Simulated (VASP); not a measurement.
Wanted: the native input for a VASP 6.6.1 run.

```yaml
Task: single point
Functional: PBE
Potentials_or_basis: VASP PAW PBE potentials, release 64 (Ca_sv, Hf_pv, O)
Cutoff: 520 eV
k_mesh: 6 × 6 × 6
Occupations: gaussian, width 0.1 eV
Spin: no spin polarisation
Dipole_correction: no
Further_INCAR_settings: ALGO = Normal; EDIFF = 1e-06; NBANDS = 20
```

The structure of CaHfO lies in POSCAR:

```
CaHfO
1.0
    3.6018915604     -0.0000000025      0.0000000000
   -1.8009457781      3.1193295942      0.0000000000
    0.0000000000      0.0000000000      6.2246334168
Ca Hf O
1 1 1
Direct
    0.0000000000      0.0000000000      0.5000000000
    0.6666666667      0.3333333333      0.0000000000
    0.3333333333      0.6666666667      0.5000000000
```

The cell was generated, and may not be a known phase.

These files were run (other wordings do the same):

INCAR

```
SYSTEM = CaHfO
PREC     = Accurate       ! precision mode
ENCUT    = 520            ! plane-wave cutoff, eV
EDIFF    = 1E-6           ! SCF threshold, eV
ISMEAR   = 0              ! smearing method
SIGMA    = 0.1            ! smearing width, eV
LREAL    = .False.        ! projectors in reciprocal space
LASPH    = .True.         ! aspherical terms in the spheres
NELM     = 100            ! most SCF steps
ALGO     = Normal         ! electronic algorithm
ISIF     = 2              ! what is computed and relaxed
LWAVE    = .False.        ! write WAVECAR
LCHARG   = .False.        ! write CHGCAR
GGA      = PE             ! functional
NBANDS   = 20             ! bands
```

KPOINTS

```
regular mesh
0
Gamma
  6 6 6
  0 0 0
```

Potentials or basis: VASP PAW PBE potentials, release 64 (Ca_sv, Hf_pv, O).

Launch:

```sh
$ cat potpaw_PBE.64/Ca_sv/POTCAR potpaw_PBE.64/Hf_pv/POTCAR potpaw_PBE.64/O/POTCAR > POTCAR
$ mpirun -np 1 vasp_std > vasp.out
```

Results of the run:

```json
{
  "Pressure": "0.3 GPa",
  "Band gap on the k mesh": "zero (bands 13 and 14 overlap by 0.05 eV)"
}
```

Caveat: spin-orbit coupling is left out, which moves the levels of the heavy elements.

Run time: 19 s on 1 thread of Intel(R) Xeon(R) 6975P-C (Granite Rapids) (shared host), peak memory 0.2 GiB.
